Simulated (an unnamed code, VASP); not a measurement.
SiGe in VASP and in the unnamed code

```
Si Ge
1.0
     3.98863    0.00000    0.00000
    -1.99432    3.45425    0.00000
     0.00000    0.00000    6.01844
Si Ge
2 2
Direct
  0.66667 0.33333 0.87450
  0.33333 0.66667 0.37450
  0.66667 0.33333 0.50050
  0.33333 0.66667 0.00050
```

Alike in both runs: task single point; functional LDA; k mesh 12 × 12 × 6; occupations gaussian, width 0.03 eV; no spin polarisation.

|  | VASP | unnamed code |
| --- | --- | --- |
| version | VASP 6.6.1 | unnamed code |
| potentials or method | VASP PAW LDA potentials, release 64 (Si, Ge_d), cutoff 520 eV | scalar-relativistic, plane waves, PAW |
| valence electrons in the cell | 36 | 36 |

The unnamed code gave:

| Property | Result |
| --- | --- |
| gap on the k mesh at the Fermi level (eV) | none |
| pressure (GPa) | 1.3 |
| traceless stress, the component that is largest in VASP (GPa) | 14.63 |
| rms of the force components (eV/Å) | 0.719 |

Task: Estimate VASP's values.

Result: gap on the k mesh at the Fermi level (eV): none; pressure (GPa): 1.4; traceless stress, the component that is largest in VASP (GPa): 14.68; rms of the force components (eV/Å): 0.721.

LDA's correlation is that of Perdew and Zunger in VASP and of Perdew and Wang (1992) in the unnamed code. Atom by atom the forces differ by 0.002 eV/Å (rms over components). A gap of «none» marks a metal or a gap that the smearing closes.

How long it took:

|  | VASP | unnamed code |
| --- | --- | --- |
| wall time | not given | 23 s |
| run on | 1 core | 1 thread |
| processor | AMD EPYC 7R43 (Zen 3) | Arm Neoverse N1 |
| launch command | `mpirun -np 1 vasp_std > vasp.out` | `dft run input.yaml --threads 1 --pin off --max-ram 2048MiB --backend cpu --events-out ev --progress --plain --runs-dir out` |

Each run was timed once on a shared host, so it is rough. A time includes anything else that the run computed. The unnamed code was a development build. These times show the scale of the cost.
